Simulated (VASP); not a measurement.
# Bi (Pm-3n) in VASP: single point with r2SCAN

Aim: the single point of Bi with r2SCAN.

Program: VASP 6.6.1. These are calculated values, not measurements. Logs are shortened: lines on timing, memory, paths and dates and some standing lists are left out, and cuts for length are marked.

### 1 The cell of the first run

It takes space group Pm-3n (No. 223, cubic). The conventional cell has a = 6.529 Å, b = 6.529 Å, c = 6.529 Å, α = 90.00°, β = 90.00°, γ = 90.00°. Bi (site symmetry m-3) has 12 Bi at 3.65 Å within 4.8 Å. Within 4.3 Å of Bi (site symmetry -4m2) lie 14 Bi at 3.26 to 4.00 Å.

### 2 Single point, r2SCAN

Input file POSCAR:

```
Bi
1.0
    6.5290672059      0.0000000000      0.0000000000
    0.0000000000      6.5290672059      0.0000000000
    0.0000000000      0.0000000000      6.5290672059
Bi
8
Direct
    0.5000000000      0.5000000000      0.5000000000
    0.0000000000      0.0000000000      0.0000000000
    0.2500000000      0.0000000000      0.5000000000
    0.5000000000      0.2500000000      0.0000000000
    0.5000000000      0.7500000000      0.0000000000
    0.7500000000      0.0000000000      0.5000000000
    0.0000000000      0.5000000000      0.7500000000
    0.0000000000      0.5000000000      0.2500000000
```

Input file INCAR.step1:

```
PREC = Accurate ; ENCUT = 520
ISMEAR = 0 ; SIGMA = 0.1
LREAL = F ; LASPH = T
NELM = 60 ; NBANDS = 70
GGA = PE ; ALGO = Normal
EDIFF = 1E-4 ; LWAVE = T
LCHARG = F
```

Input file INCAR.step2:

```
PREC = Accurate ; ENCUT = 520
EDIFF = 1E-6 ; ISMEAR = 0
SIGMA = 0.1 ; LREAL = F
LASPH = T ; NELM = 60
ALGO = Normal ; ISIF = 2
LWAVE = F ; LCHARG = T
METAGGA = R2SCAN ; LMIXTAU = T
LELF = T ; LVHAR = T
NBANDS = 70 ; ISTART = 1
```

Input file KPOINTS:

```
Automatic mesh
0
Gamma
  4 4 4
```

Potentials or basis: VASP PAW PBE potentials, release 64 (Bi_d).

On the command line:

```
cat potpaw_PBE.64/Bi_d/POTCAR > POTCAR
cp INCAR.step1 INCAR
mpirun -np 1 vasp_std > vasp.out
cp INCAR.step2 INCAR
mpirun -np 1 vasp_std > vasp.out
```

OUTCAR:

```text
PREC = Accurate
   ENCUT = 520
   EDIFF = 1E-6
   ISMEAR = 0
   LREAL = F
   LASPH = T
   NELM = 60
   ISIF = 2
   METAGGA = R2SCAN
   ISTART = 1

 ion  position               nearest neighbor table
   1  0.500  0.500  0.500-   3 3.65   4 3.65   5 3.65   6 3.65   7 3.65   8 3.65   4 3.65   5 3.65
                             3 3.65   6 3.65   7 3.65   8 3.65
   2  0.000  0.000  0.000-   3 3.65   4 3.65   5 3.65   6 3.65   7 3.65   8 3.65   3 3.65   6 3.65
                             7 3.65   8 3.65   4 3.65   5 3.65
   3  0.250  0.000  0.500-   6 3.26   6 3.26   1 3.65   2 3.65   1 3.65   2 3.65
   4  0.500  0.250  0.000-   5 3.26   5 3.26   1 3.65   1 3.65   2 3.65   2 3.65
   5  0.500  0.750  0.000-   4 3.26   4 3.26   1 3.65   1 3.65   2 3.65   2 3.65
   6  0.750  0.000  0.500-   3 3.26   3 3.26   1 3.65   2 3.65   1 3.65   2 3.65
   7  0.000  0.500  0.750-   8 3.26   8 3.26   1 3.65   2 3.65   2 3.65   1 3.65
   8  0.000  0.500  0.250-   7 3.26   7 3.26   1 3.65   2 3.65   2 3.65   1 3.65

  LATTYP: Found a simple cubic cell.
 ALAT       =     6.5290672059

  Lattice vectors:

 A1 = (   6.5290672059,   0.0000000000,   0.0000000000)
 A2 = (   0.0000000000,   6.5290672059,   0.0000000000)
 A3 = (   0.0000000000,   0.0000000000,   6.5290672059)

Analysis of symmetry for initial positions (statically):
=====================================================================
 Subroutine PRICEL returns:
 Original cell was already a primitive cell.

 Routine SETGRP: Setting up the symmetry group for a
 simple cubic supercell.

 Subroutine GETGRP returns: Found 48 space group operations
 (whereof 24 operations were pure point group operations)
 out of a pool of 48 trial point group operations.

The static configuration has the point symmetry T_h .
 The point group associated with its full space group is O_h .

Analysis of symmetry for dynamics (positions and initial velocities):
=====================================================================
 Subroutine PRICEL returns:
 Original cell was already a primitive cell.

 Routine SETGRP: Setting up the symmetry group for a
 simple cubic supercell.

 Subroutine GETGRP returns: Found 48 space group operations
 (whereof 24 operations were pure point group operations)
 out of a pool of 48 trial point group operations.

The dynamic configuration has the point symmetry T_h .
 The point group associated with its full space group is O_h .

 Subroutine INISYM returns: Found 48 space group operations
 (whereof 24 operations are pure point group operations),
 and found     1 'primitive' translations
[... 98 lines left out ...]
   ISIF   =      2    stress and relaxation
   ISYM   =      2    0-nonsym 1-usesym 2-fastsym
   POTIM  = 0.5000    time-step for ionic-motion
   TEBEG  =    0.0;   TEEND  =   0.0 temperature during run
   PSTRESS=    0.0 pullay stress
   NELECT =     120.0000    total number of electrons
   NUPDOWN=      -1.0000    fix difference up-down
   EMIN   =  10.00;   EMAX   =-10.00  energy-range for DOS
   EFERMI =   0.00;   METHOD = LEGACY
   ISMEAR =     0;   SIGMA  =   0.10  broadening in eV -4-tet -1-fermi 0-gaus
   EFERMI_NEDOS =   21; number of points for ismear=-14 and -15
   IALGO  =     38    algorithm
   IMIX   =      4    mixing-type and parameters
     AMIX     =   0.40;   BMIX     =  1.00
     AMIX_MAG =   1.60;   BMIX_MAG =  1.00
  volume/ion in A,a.u.               =      34.79       234.78
  Fermi-wavevector in a.u.,A,eV,Ry     =   1.236756  2.337130 20.811009  1.529566
  Thomas-Fermi vector in A             =   2.371352
   LORBIT       =      0    0 simple, 1 ext, 2 COOP (PROOUT), +10 PAW based schemes
   METAGGA = R2SCAN    functional components
   LHFCALC =     F    Hartree Fock is set to
   AEXX    =    0.0000 exact exchange contribution
   IVDW    =     0    specifies the selected vdW correction
   LEPSILON=     F    determine dielectric tensor
   LRPA    =     F    only Hartree local field effects (RPA)
 non-spin polarized calculation
 Gauss-broadening in eV      SIGMA  =   0.10
  energy-cutoff  :      520.00
  volume of cell :      278.33
 maximum number of plane-waves:      7568
 NGX is ok and might be reduce to    50

 number of electron     119.9999934 magnetization

 Free energy of the ion-electron system (eV)
  ---------------------------------------------------
  ext. energy  EPLUGINS =         0.00000000
  ---------------------------------------------------
  free energy    TOTEN  =      -464.64395809 eV

  energy without entropy =     -464.59228458  energy(sigma->0) =     -464.61812134

 E-fermi :   6.6870     XC(G=0): -10.4774

 val. band max:        6.6412319521   @ k =   0.5000   0.5000   0.2500
 cond. band min:       6.7058998567   @ k =   0.2500   0.2500   0.0000
 fundamental gap:      0.0646679046
 Fermi energy:         6.6869597612

 k-point     1 :       0.0000    0.0000    0.0000
  band No.  band energies     occupation
      1     -17.2305      2.00000
      2     -17.2281      2.00000
      3     -17.2281      2.00000
      4     -17.1929      2.00000
      5     -17.1929      2.00000
      6     -17.1680      2.00000
[... 719 lines left out ...]
     69       7.4413      0.00000
     70       7.4413      0.00000

------------------------ aborting loop because EDIFF is reached ----------------------------------------

  FORCE on cell =-STRESS in cart. coord.  units (eV):
  Direction    XX          YY          ZZ          XY          YZ          ZX
  --------------------------------------------------------------------------------------
  -------------------------------------------------------------------------------------
  Total       -6.1749440     -6.1749440     -6.1749440      0.0000000     -0.0000000     -0.0000000
  in kB      -35.5459552    -35.5459552    -35.5459552      0.0000000     -0.0000000     -0.0000000
  external PRESSURE =     -35.5459552 kB  Pullay stress =       0.0000000 kB

 VOLUME and BASIS-vectors are now :
 -----------------------------------------------------------------------------
  energy-cutoff  :      520.00
  volume of cell :      278.33
      direct lattice vectors                 reciprocal lattice vectors
     6.529067206  0.000000000  0.000000000     0.153161236  0.000000000  0.000000000
     0.000000000  6.529067206  0.000000000     0.000000000  0.153161236  0.000000000
     0.000000000  0.000000000  6.529067206     0.000000000  0.000000000  0.153161236

 POSITION                                       TOTAL-FORCE (eV/Angst)
 -----------------------------------------------------------------------------------
      3.26453      3.26453      3.26453         0.000000      0.000000      0.000000
      0.00000      0.00000      0.00000         0.000000      0.000000      0.000000
      1.63227      0.00000      3.26453        -0.000000      0.000000      0.000000
      3.26453      1.63227      0.00000        -0.000000      0.000000     -0.000000
      3.26453      4.89680      0.00000        -0.000000      0.000000      0.000000
      4.89680      0.00000      3.26453         0.000000     -0.000000     -0.000000
      0.00000      3.26453      4.89680         0.000000      0.000000     -0.000000
      0.00000      3.26453      1.63227        -0.000000     -0.000000      0.000000
 -----------------------------------------------------------------------------------
    total drift:                                0.000000     -0.000000     -0.000000

  FREE ENERGIE OF THE ION-ELECTRON SYSTEM (eV)
  ---------------------------------------------------
  free  energy   TOTEN  =      -464.6439580941 eV

  energy  without entropy=     -464.5922845835  energy(sigma->0) =     -464.61812134
```

OUTCAR.step1:

```text
PREC = Accurate
   ENCUT = 520
   ISMEAR = 0
   LREAL = F
[... 962 lines left out ...]
      3.26453      4.89680      0.00000        -0.000000     -0.000000      0.000000
      4.89680      0.00000      3.26453         0.000000      0.000000      0.000000
      0.00000      3.26453      4.89680         0.000000     -0.000000     -0.000000
      0.00000      3.26453      1.63227        -0.000000      0.000000     -0.000000
 -----------------------------------------------------------------------------------
    total drift:                                0.000000     -0.000000     -0.000000

  FREE ENERGIE OF THE ION-ELECTRON SYSTEM (eV)
  ---------------------------------------------------
  free  energy   TOTEN  =       -28.8202473839 eV

  energy  without entropy=      -28.7667030807  energy(sigma->0) =      -28.79347523
```

Run time: 14 min. Hardware: 1 thread of Intel Xeon 8481C, shared host; peak memory 0.43 GiB.

Results:

```
Free energy            : -464.6440 eV
Pressure               : -3.6 GPa
Band gap on the k mesh : zero (bands 60 and 61 overlap by 0.30 eV)
```

Caveat: the cell stands under tension; the PAW data sets were made with another functional, which shifts forces and pressure a little; spin-orbit coupling is left out, which moves the levels of the heavy elements.

The gap in the log of VASP goes by the Fermi energy; the results here count the filled bands.